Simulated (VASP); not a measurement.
Crystal: Sc4Br.

```
Sc Br
1.0
     5.87011    0.00000    0.00000
    -2.93505    5.08366    0.00000
     0.00000    0.00000    4.47211
Sc Br
4 1
Direct
  0.50000 0.00000 0.50000
  0.00000 0.50000 0.50000
  0.50000 0.50000 0.50000
  0.00000 0.00000 0.50000
  0.00000 0.00000 0.00000
```

The cell was generated, and may not be a known phase.

* Program: VASP 6.6.1
* Task: relaxation of cell and atoms
* Functional: PBE
* Potentials or basis: VASP PAW PBE potentials, release 64 (Sc_sv, Br)
* Cutoff: 600 eV
* k mesh: 3 × 3 × 4
* Occupations: gaussian, width 0.1 eV
* Spin: no spin polarisation

At the start: pressure 12.7 GPa; volume 26.69 Å³/atom.

Question: How do energy, volume and symmetry change on relaxing?

Answer: Over 7 steps the energy falls by 278.8 meV/atom and the volume is 35.05 Å³/atom (+31.3 %); space group P6/mmm (No. 191, to 0.1 Å) before and after.

Step by step:
| step | energy change (eV) | largest force (eV/Å) | pressure (GPa) | volume (Å³) |
| --- | --- | --- | --- | --- |
| 1 | 0.0000 | 0.0000 | 12.72 | 133.46 |
| 2 | -1.3723 | 0.0000 | -0.40 | 178.36 |
| 3 | -1.3812 | 0.0000 | 0.42 | 172.53 |
| 4 | -1.3819 | 0.0000 | 0.25 | 173.67 |
| 5 | -1.3925 | 0.0000 | -0.02 | 175.24 |
| 6 | -1.3937 | 0.0000 | -0.13 | 175.97 |
| 7 | -1.3942 | 0.0000 | -0.03 | 175.25 |

Final structure:
```cif
data_structure
_symmetry_space_group_name_H-M 'P 1'
_symmetry_Int_Tables_number 1
_cell_length_a 6.3276
_cell_length_b 6.3276
_cell_length_c 5.0543
_cell_angle_alpha 90.000
_cell_angle_beta 90.000
_cell_angle_gamma 120.000
_cell_volume 175.25
loop_
_atom_site_label
_atom_site_type_symbol
_atom_site_fract_x
_atom_site_fract_y
_atom_site_fract_z
_atom_site_occupancy
Sc1 Sc 0.50000 0.00000 0.50000 1
Sc2 Sc 0.00000 0.50000 0.50000 1
Sc3 Sc 0.50000 0.50000 0.50000 1
Sc4 Sc 0.00000 0.00000 0.50000 1
Br1 Br 0.00000 0.00000 0.00000 1
```

Caveat: the k points lie up to 0.38 Å⁻¹ apart in the final cell, too coarse for converged energies and pressures of a metal; the volume moved by over 15 % at a fixed basis, so the end points are rough.

A run of the PBE cell relaxation behind this (5 atoms in its input) took 2.3 min of wall time on one MPI rank of Intel Xeon 8481C. The command was `mpirun -np 1 vasp_std > vasp.out`. The host was shared, so the time is rough.
